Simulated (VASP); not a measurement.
Runs of VASP 6.6.1 on Fe. The structure is that of space group Fd-3m (No. 227), or close to it. The cells are those of the table. This isn't the form of Fe at room conditions, which is bcc.

```csv
cell,k mesh,gap on the mesh (eV),pressure (GPa)
"a = 3.304 Å, angles 60.0°, 2 atoms",13 × 13 × 13,none,(a)
"a = 3.401 Å, angles 60.0°, 2 atoms",13 × 13 × 13,none,5.7
"a = 3.448 Å, angles 60.0°, 2 atoms",13 × 13 × 13,none,-1.2
"a = 3.448 Å, angles 60.0°, 2 atoms",11 × 11 × 11,none,-1.2
"a = 3.353 Å, angles 60.0°, 2 atoms",13 × 13 × 13,none,14.2
```

Alike in all rows: task single point; level PBE; potentials or basis VASP PAW PBE potentials, release 64 (Fe_sv); no spin polarisation; cutoff (eV) 690; smearing fermi-dirac 0.1 eV.

**Question.** Fill in the values left out.

**Answer.** (a) 25.0.

Caveats: the run has no spin polarisation; the cell stands under pressure (at least some runs).

A gap of «none» marks levels without a gap at the run's occupations.

Cost: 5 timed runs behind this (PBE single point; inputs of 2 atoms) took 24 to 68 s of wall time each (median 41 s), on one MPI rank of various AMD EPYC and Intel Xeon processors. Launch command: `mpirun -np 1 vasp_std > vasp.out`. The hosts were shared with other jobs.
